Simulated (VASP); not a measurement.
# AlAs (F-43m) in VASP: further runs

Aim: see how the results for AlAs move with the level of theory and the settings. Levels: PBEsol, PBE. Tasks: relaxation of cell and atoms, single point.

Everything below comes from runs of VASP 6.6.1. Logs are shortened: lines on timing, memory, paths and dates and some standing lists are left out, and cuts for length are marked.

## (1) The cell of the first run

Symmetry: F-43m, No. 216, cubic system. Conventional cell: a = 5.661 Å, b = 5.661 Å, c = 5.661 Å, α = 90.00°, β = 90.00°, γ = 90.00°. Within 3.2 Å of As (site symmetry -43m) lie 4 Al at 2.45 Å. Al (site symmetry -43m) has 4 As at 2.45 Å within 3.2 Å.

## (2) Relaxation of cell and atoms, PBEsol, target pressure 20 GPa, at which the enthalpy is minimised

Input file INCAR:

```
  ALGO = Normal
  EDIFF = 1E-7
  EDIFFG = -0.01
  ENCUT = 500
  GGA = PS
  GGA_COMPAT = False
  IBRION = 2
  ISIF = 3
  ISMEAR = -1
  LASPH = True
  LCHARG = False
  LREAL = False
  LWAVE = False
  NELM = 120
  NELMIN = 4
  NSW = 80
  PREC = Accurate
  PSTRESS = 200.0
  SIGMA = 0.05
```

Input file KPOINTS:

```
k-points
0
Gamma
  8 8 8
```

Input file POSCAR:

```
AlAs
1.0
    0.0000000000      2.8304000000      2.8304000000
    2.8304000000      0.0000000000      2.8304000000
    2.8304000000      2.8304000000      0.0000000000
As Al
1 1
Direct
    0.7500000000      0.7500000000      0.7500000000
    0.0000000000      0.0000000000      0.0000000000
```

Potentials or basis: VASP PAW PBE potentials, release 64 (As, Al).

Command:

```bash
> cat potpaw_PBE.64/As/POTCAR potpaw_PBE.64/Al/POTCAR > POTCAR
> mpirun -np 1 vasp_std > vasp.out
```

OUTCAR:

```text
EDIFF = 1E-7
   EDIFFG = -0.01
   ENCUT = 500
   GGA = PS
   IBRION = 2
   ISIF = 3
   ISMEAR = -1
   LASPH = True
   LREAL = False
   NELM = 120
   NELMIN = 4
   NSW = 80
   PREC = Accurate
   PSTRESS = 200.0

 ion  position               nearest neighbor table
   1  0.750  0.750  0.750-   2 2.45   2 2.45   2 2.45   2 2.45
   2  0.000  0.000  0.000-   1 2.45   1 2.45   1 2.45   1 2.45

  LATTYP: Found a face centered cubic cell.
 ALAT       =     5.6608000000

  Lattice vectors:

 A1 = (   0.0000000000,   2.8304000000,   2.8304000000)
 A2 = (   2.8304000000,   0.0000000000,   2.8304000000)
 A3 = (   2.8304000000,   2.8304000000,   0.0000000000)

Analysis of symmetry for initial positions (statically):
=====================================================================
 Subroutine PRICEL returns:
 Original cell was already a primitive cell.

 Routine SETGRP: Setting up the symmetry group for a
 face centered cubic supercell.

 Subroutine GETGRP returns: Found 24 space group operations
 (whereof 24 operations were pure point group operations)
 out of a pool of 48 trial point group operations.

The static configuration has the point symmetry T_d .

Analysis of symmetry for dynamics (positions and initial velocities):
=====================================================================
 Subroutine PRICEL returns:
 Original cell was already a primitive cell.

 Routine SETGRP: Setting up the symmetry group for a
 face centered cubic supercell.

 Subroutine GETGRP returns: Found 24 space group operations
 (whereof 24 operations were pure point group operations)
 out of a pool of 48 trial point group operations.

The dynamic configuration has the point symmetry T_d .

 Subroutine INISYM returns: Found 24 space group operations
 (whereof 24 operations are pure point group operations),
 and found     1 'primitive' translations

----------------------------------------------------------------------------------------

                                     Primitive cell

  volume of cell :      45.3496

  direct lattice vectors                    reciprocal lattice vectors
     0.000000000  2.830400000  2.830400000    -0.176653477  0.176653477  0.176653477
     2.830400000  0.000000000  2.830400000     0.176653477 -0.176653477  0.176653477
     2.830400000  2.830400000  0.000000000     0.176653477  0.176653477 -0.176653477

  length of vectors
     4.002790067  4.002790067  4.002790067     0.305972797  0.305972797  0.305972797

  position of ions in fractional coordinates (direct lattice)
     0.750000000  0.750000000  0.750000000
     0.000000000  0.000000000  0.000000000

  ion indices of the primitive-cell ions
   primitive index   ion index
                 1           1
                 2           2

----------------------------------------------------------------------------------------

 KPOINTS: k-points

Automatic generation of k-mesh.
 Grid dimensions read from file:
 generate k-points for:    8    8    8

 Generating k-lattice:

  Cartesian coordinates                     Fractional coordinates (reciprocal lattice)
    -0.022081685  0.022081685  0.022081685     0.125000000  0.000000000  0.000000000
     0.022081685 -0.022081685  0.022081685     0.000000000  0.125000000  0.000000000
     0.022081685  0.022081685 -0.022081685     0.000000000  0.000000000  0.125000000

  Length of vectors
     0.038246600  0.038246600  0.038246600

  Shift w.r.t. Gamma in fractional coordinates (k-lattice)
     0.000000000  0.000000000  0.000000000

 Subroutine IBZKPT returns following result:
 ===========================================

 Found     29 irreducible k-points:

 Following reciprocal coordinates:
            Coordinates               Weight
  0.000000  0.000000  0.000000      1.000000
  0.125000  0.000000  0.000000      8.000000
  0.250000  0.000000  0.000000      8.000000
  0.375000  0.000000  0.000000      8.000000
  0.500000  0.000000  0.000000      4.000000
  0.125000  0.125000  0.000000      6.000000
[... 16 lines left out ...]
  0.500000  0.250000  0.125000     48.000000
 -0.375000  0.250000  0.125000     24.000000
 [... further k-points ...]
   k-points           NKPTS =     29   k-points in BZ     NKDIM =     29   number of bands    NBANDS=      8
   number of dos      NEDOS =    301   number of ions     NIONS =      2
   total plane-waves  NPLWV =  27000
   dimension x,y,z NGX =    30 NGY =   30 NGZ =   30
   dimension x,y,z NGXF=    60 NGYF=   60 NGZF=   60
   ions per type =               1   1
   NGX,Y,Z   is equivalent  to a cutoff of  12.46, 12.46, 12.46 a.u.
   NGXF,Y,Z  is equivalent  to a cutoff of  24.92, 24.92, 24.92 a.u.
 SYSTEM =  unknown system
   PREC   = accura    normal or accurate (medium, high low for compatibility)
   ISTART =      0    job   : 0-new  1-cont  2-samecut
   ICHARG =      2    charge: 1-file 2-atom 10-const
   ISPIN  =      1    spin polarized calculation?
   LNONCOLLINEAR =      F non collinear calculations
   LSORBIT =      F    spin-orbit coupling
   LASPH  =      T    aspherical Exc in radial PAW
   ENCUT  =  500.0 eV  36.75 Ry    6.06 a.u.   7.30  7.30  7.30*2*pi/ulx,y,z
   NELM   =    120;   NELMIN=  4; NELMDL= -5     # of ELM steps
   EDIFF  = 0.1E-06   stopping-criterion for ELM
   LREAL  =      F    real-space projection
   EDIFFG = -.1E-01   stopping-criterion for IOM
   NSW    =     80    number of steps for IOM
   IBRION =      2    ionic relax: 0-MD 1-quasi-New 2-CG
   NFREE  =      1    steps in history (QN), initial steepest desc. (CG)
   ISIF   =      3    stress and relaxation
   ISYM   =      2    0-nonsym 1-usesym 2-fastsym
   POTIM  = 0.5000    time-step for ionic-motion
   TEBEG  =    0.0;   TEEND  =   0.0 temperature during run
   PSTRESS=  200.0 pullay stress
   NELECT =       8.0000    total number of electrons
   NUPDOWN=      -1.0000    fix difference up-down
   EMIN   =  10.00;   EMAX   =-10.00  energy-range for DOS
   EFERMI =   0.00;   METHOD = LEGACY
   ISMEAR =    -1;   SIGMA  =   0.05  broadening in eV -4-tet -1-fermi 0-gaus
   EFERMI_NEDOS =   21; number of points for ismear=-14 and -15
   IALGO  =     38    algorithm
   IMIX   =      4    mixing-type and parameters
     AMIX     =   0.40;   BMIX     =  1.00
     AMIX_MAG =   1.60;   BMIX_MAG =  1.00
  volume/ion in A,a.u.               =      22.67       153.02
  Fermi-wavevector in a.u.,A,eV,Ry     =   0.918150  1.735052 11.469706  0.843000
  Thomas-Fermi vector in A             =   2.043199
   LORBIT       =      0    0 simple, 1 ext, 2 COOP (PROOUT), +10 PAW based schemes
   GGA     = PS    functional components
   LHFCALC =     F    Hartree Fock is set to
   AEXX    =    0.0000 exact exchange contribution
   IVDW    =     0    specifies the selected vdW correction
   LEPSILON=     F    determine dielectric tensor
   LRPA    =     F    only Hartree local field effects (RPA)
 conjugate gradient relaxation of ions
 non-spin polarized calculation
  energy-cutoff  :      500.00
  volume of cell :       45.35
 maximum number of plane-waves:      1174
 NGX is ok and might be reduce to    30
   NGX = 15   NGY = 15   NGZ = 15

--------------------------------------- Ionic step        1  -------------------------------------------

 number of electron       8.0000000 magnetization

 Free energy of the ion-electron system (eV)
  ---------------------------------------------------
  ext. energy  EPLUGINS =         0.00000000
  ---------------------------------------------------
  free energy    TOTEN  =       -10.06354136 eV

  energy without entropy =      -10.06354133  energy(sigma->0) =      -10.06354135

------------------------ aborting loop because EDIFF is reached ----------------------------------------

  FORCE on cell =-STRESS in cart. coord.  units (eV):
  Direction    XX          YY          ZZ          XY          YZ          ZX
  --------------------------------------------------------------------------------------
  -------------------------------------------------------------------------------------
  Total        0.2317981      0.2317981      0.2317981     -0.0000000      0.0000000      0.0000000
  in kB        8.1893052      8.1893052      8.1893052     -0.0000000      0.0000000      0.0000000
  external PRESSURE =    -191.8106948 kB  Pullay stress =     200.0000000 kB
[... 23 lines left out ...]
  enthalpy is  TOTEN    =        -4.4025452655 eV   P V=        5.6609960992

--------------------------------------- Ionic step        2  -------------------------------------------

 number of electron       8.0000000 magnetization

 E-fermi :   8.3418     XC(G=0): -10.9207

 val. band max:        8.2011734708   @ k =   0.0000   0.0000   0.0000
 cond. band min:       8.4701479738   @ k =   0.5000   0.5000   0.0000
 fundamental gap:      0.2689745030
 Fermi energy:         8.3417961244

 k-point     1 :       0.0000    0.0000    0.0000
  band No.  band energies     occupation
      1      -6.6869      2.00000
      2       8.2012      1.88669
      3       8.2012      1.88669
      4       8.2012      1.88669
      5      13.2314      0.00000
      6      13.2314      0.00000
      7      13.2314      0.00000
      8      13.7650      0.00000
[... 243 lines left out ...]
 k-point    24 :      -0.3750    0.2500    0.1250
  band No.  band energies     occupation
      1      -3.5575      2.00000
      2       0.8484      2.00000
      3       4.3345      2.00000
      4       5.7786      2.00000
      5      11.9823      0.00000
      6      13.2614      0.00000
      7      16.3715      0.00000
      8      17.8193      0.00000

 [... further k-points ...]
[... 5 lines left out ...]
  --------------------------------------------------------------------------------------
  -------------------------------------------------------------------------------------
  Total       14.0325281     14.0325281     14.0325281      0.0000000     -0.0000000      0.0000000
  in kB      755.3582040    755.3582040    755.3582040      0.0000000     -0.0000000      0.0000000
  external PRESSURE =     555.3582040 kB  Pullay stress =     200.0000000 kB
[... 175 lines left out ...]
  enthalpy is  TOTEN    =        -4.9012248451 eV   P V=        4.7558675259

--------------------------------------- Ionic step        7  -------------------------------------------

 number of electron       8.0000001 magnetization

 Free energy of the ion-electron system (eV)
  ---------------------------------------------------
  ext. energy  EPLUGINS =         0.00000000
  ---------------------------------------------------
  free energy    TOTEN  =        -9.64921667 eV

  energy without entropy =       -9.64921570  energy(sigma->0) =       -9.64921619

 E-fermi :   5.9148     XC(G=0):  -9.8898

 val. band max:        5.4288478952   @ k =   0.0000   0.0000   0.0000
 cond. band min:       6.3893389700   @ k =   0.5000   0.5000   0.0000
 fundamental gap:      0.9604910748
 Fermi energy:         5.9147844038

 k-point     1 :       0.0000    0.0000    0.0000
  band No.  band energies     occupation
      1      -7.5548      2.00000
      2       5.4288      1.99988
      3       5.4288      1.99988
      4       5.4288      1.99988
      5       8.8515      0.00000
      6       9.9976      0.00000
      7       9.9976      0.00000
      8       9.9976      0.00000
[... 243 lines left out ...]
 k-point    24 :      -0.3750    0.2500    0.1250
  band No.  band energies     occupation
      1      -5.3312      2.00000
      2      -0.5958      2.00000
      3       2.2534      2.00000
      4       3.5485      2.00000
      5       9.2555      0.00000
      6       9.9150      0.00000
      7      12.7562      0.00000
      8      13.7469      0.00000

 [... further k-points ...]
[... 5 lines left out ...]
  --------------------------------------------------------------------------------------
  -------------------------------------------------------------------------------------
  Total        4.7481391      4.7481391      4.7481391      0.0000000      0.0000000      0.0000000
  in kB      200.0082304    200.0082304    200.0082304      0.0000000      0.0000000      0.0000000
  external PRESSURE =       0.0082304 kB  Pullay stress =     200.0000000 kB
[... 17 lines left out ...]
  FREE ENERGIE OF THE ION-ELECTRON SYSTEM (eV)
  ---------------------------------------------------
  free  energy   TOTEN  =        -9.6492166743 eV

  energy  without entropy=       -9.6492157031  energy(sigma->0) =       -9.64921619

  enthalpy is  TOTEN    =        -4.9012729313 eV   P V=        4.7479437429

 reached required accuracy - stopping structural energy minimisation
```

It took 43 s on 1 thread of Intel Xeon Platinum 8488C (Sapphire Rapids), shared host; peak memory 0.17 GiB.

Results:

```yaml
Free_energy: -9.6492 eV
Relaxed_volume: 19.02 Å³/atom
Relaxed_cell: a = 3.775 Å, b = 3.775 Å, c = 3.775 Å, α = 60.00°, β = 60.00°, γ = 60.00°
Space_group_after_relaxing_to_0.1_Å: F-43m (No. 216)
Energy_change_on_relaxing_the_run_minimises_the_enthalpy: +207.2 meV/atom
Ionic_steps: 7
Pressure_after_relaxing: 20.0 GPa
Band_gap_on_the_k_mesh: 0.96 eV (least direct gap 3.42 eV)
```

The path:
```tsv
step	energy change (eV)	largest force (eV/Å)	pressure (GPa)	volume (Å³)
1	0.0000	0.0000	0.82	45.35
2	2.6393	0.0000	75.54	29.76
3	0.3617	0.0000	18.34	38.48
4	0.4034	0.0000	19.66	38.12
5	0.4203	0.0000	20.19	37.99
6	0.4064	0.0000	19.76	38.10
7	0.4143	0.0000	20.00	38.04
```

Final structure:
```
As Al
1.0
     0.00000    2.66923    2.66923
     2.66923    0.00000    2.66923
     2.66923    2.66923    0.00000
As Al
1 1
Cartesian
  4.0038 4.0038 4.0038
  0.0000 0.0000 0.0000
```

Levels at points of the mesh, in eV from the valence-band top:
| k point | band 1 | band 2 | band 3 | band 4 | band 5 | band 6 | band 7 | band 8 |
| --- | --- | --- | --- | --- | --- | --- | --- | --- |
| (0.00, 0.00, 0.00) | -12.98 | 0.00 | 0.00 | 0.00 | 3.42 | 4.57 | 4.57 | 4.57 |
| (0.50, 0.00, 0.00) | -11.11 | -6.48 | -0.95 | -0.95 | 2.77 | 4.73 | 4.73 | 7.86 |
| (0.50, 0.50, 0.00) | -10.37 | -6.13 | -2.61 | -2.61 | 0.96 | 2.19 | 11.63 | 11.63 |

Caveat: the cell is relaxed towards a set pressure, so the run minimises the enthalpy, not the energy; the volume moved by over 15 % at a fixed basis, so the end points are rough; the PAW data sets were made with another functional, which shifts forces and pressure a little.

## (3) Relaxation of cell and atoms, PBEsol, target pressure 30 GPa, at which the enthalpy is minimised

Input file INCAR:

```
SYSTEM = AlAs
ALGO = Normal
EDIFF = 1E-7
EDIFFG = -0.01
ENCUT = 500
GGA = PS
GGA_COMPAT = .FALSE.
IBRION = 2
ISIF = 3
ISMEAR = -1
LASPH = .TRUE.
LCHARG = .FALSE.
LREAL = .FALSE.
LWAVE = .FALSE.
NELM = 120
NELMIN = 4
NSW = 80
PREC = Accurate
PSTRESS = 300.0
SIGMA = 0.05
```

Input file KPOINTS:

```
k-points
0
G
  8 8 8
  0 0 0
```

POSCAR is that of step 2.

Potentials or basis: VASP PAW PBE potentials, release 64 (As, Al).

Command:

```bash
> cat potpaw_PBE.64/As/POTCAR potpaw_PBE.64/Al/POTCAR > POTCAR
> mpirun -np 1 vasp_std > vasp.out
```

It took 40 s on 1 thread of Intel Xeon Platinum 8488C (Sapphire Rapids), shared host; peak memory 0.18 GiB.

The run converged. Its results:

| Property | Result |
| --- | --- |
| Free energy | -9.3018 eV |
| Relaxed volume | 17.89 Å³/atom |
| Relaxed cell | a = 3.699 Å, b = 3.699 Å, c = 3.699 Å, α = 60.00°, β = 60.00°, γ = 60.00° |
| Space group after relaxing (to 0.1 Å) | F-43m (No. 216) |
| Energy change on relaxing (the run minimises the enthalpy) | +380.9 meV/atom |
| Ionic steps | 5 |
| Pressure after relaxing | 30.0 GPa |
| Band gap on the k mesh | 0.81 eV (least direct gap 3.58 eV) |

Step by step:
```csv
step,energy change (eV),largest force (eV/Å),pressure (GPa),volume (Å³)
1,0.0000,0.0000,0.82,45.35
2,7.6396,0.0000,189.14,23.29
3,0.5573,0.0000,24.30,37.00
4,0.6962,0.0000,28.23,36.15
5,0.7617,0.0000,30.02,35.79
```

Final structure:
```
As Al
1.0
     0.00000    2.61563    2.61563
     2.61563    0.00000    2.61563
     2.61563    2.61563    0.00000
As Al
1 1
Direct
  0.75000 0.75000 0.75000
  0.00000 0.00000 0.00000
```

Levels at points of the mesh, in eV from the valence-band top:
```
           k point  band 1  band 2  band 3  band 4  band 5  band 6  band 7  band 8
(0.00, 0.00, 0.00)  -13.41    0.00    0.00    0.00    3.95    4.68    4.68    4.68
(0.50, 0.00, 0.00)  -11.37   -6.82   -1.00   -1.00    3.02    4.74    4.74    7.94
(0.50, 0.50, 0.00)  -10.56   -6.39   -2.77   -2.77    0.81    2.16   12.07   12.07
```

Caveat: the cell is relaxed towards a set pressure, so the run minimises the enthalpy, not the energy; the volume moved by over 15 % at a fixed basis, so the end points are rough; the PAW data sets were made with another functional, which shifts forces and pressure a little. A k mesh can miss the band edges.

## (4) Single point, PBE

Input file INCAR:

```
SYSTEM = AlAs
ALGO = Normal ; EDIFF = 1E-6
ENCUT = 500 ; GGA = PE
GGA_COMPAT = .False. ; ISIF = 2
ISMEAR = 0 ; LASPH = .True.
LCHARG = .False. ; LREAL = .False.
LWAVE = .False. ; NBANDS = 11
NELM = 120 ; PREC = Accurate
SIGMA = 0.027000000000000003
```

Input file KPOINTS:

```
k-points
0
Gamma
  8 8 8
  0 0 0
```

POSCAR is that of step 3.

Command:

```bash
> cat potpaw_PBE.64/As/POTCAR potpaw_PBE.64/Al/POTCAR > POTCAR
> mpirun -np 1 vasp_std > vasp.out
```

It took 6.5 s on 1 thread of AMD EPYC 9R45 (Zen 5), shared host; peak memory 0.14 GiB.

The run converged. Its results:

```
Free energy            : -9.3734 eV
Pressure               : 2.8 GPa
Band gap on the k mesh : 1.43 eV (least direct gap 2.06 eV)
```

Levels at points of the mesh, in eV from the valence-band top:
| k point | band 1 | band 2 | band 3 | band 4 | band 5 | band 6 | band 7 | band 8 | band 9 |
| --- | --- | --- | --- | --- | --- | --- | --- | --- | --- |
| (0.00, 0.00, 0.00) | -11.86 | 0.00 | 0.00 | 0.00 | 2.06 | 4.29 | 4.29 | 4.29 | 8.87 |
| (0.50, 0.00, 0.00) | -10.44 | -5.57 | -0.83 | -0.83 | 2.14 | 4.68 | 4.68 | 7.75 | 11.20 |
| (0.50, 0.50, 0.00) | -9.89 | -5.43 | -2.17 | -2.17 | 1.43 | 2.29 | 10.34 | 10.34 | 11.78 |

A k mesh can miss the band edges. As with any semilocal functional, this PBE gap is likely too small.

## (5) Summary

| task | level | cell | smearing | gap on the mesh (eV) | pressure (GPa) |
| --- | --- | --- | --- | --- | --- |
| relaxation of cell and atoms | PBEsol | relaxed to 20 GPa | fermi-dirac 0.05 eV | 0.96 | 20.0 |
| relaxation of cell and atoms | PBEsol | relaxed to 30 GPa | fermi-dirac 0.05 eV | 0.81 | 30.0 |
| single point | PBE | as given | gaussian 0.027 eV | 1.43 | 2.8 |

Alike in all rows: potentials or basis VASP PAW PBE potentials, release 64 (As, Al); no spin polarisation; k mesh 8 × 8 × 8; cutoff (eV) 500.

Caveats: the cell is relaxed towards a set pressure, so the run minimises the enthalpy, not the energy (at least some runs); the volume moved by over 15 % at a fixed basis, so the end points are rough (at least some runs); the PAW data sets were made with another functional, which shifts forces and pressure a little (at least some runs).

Absolute energies hang on the potentials; compare differences alone.
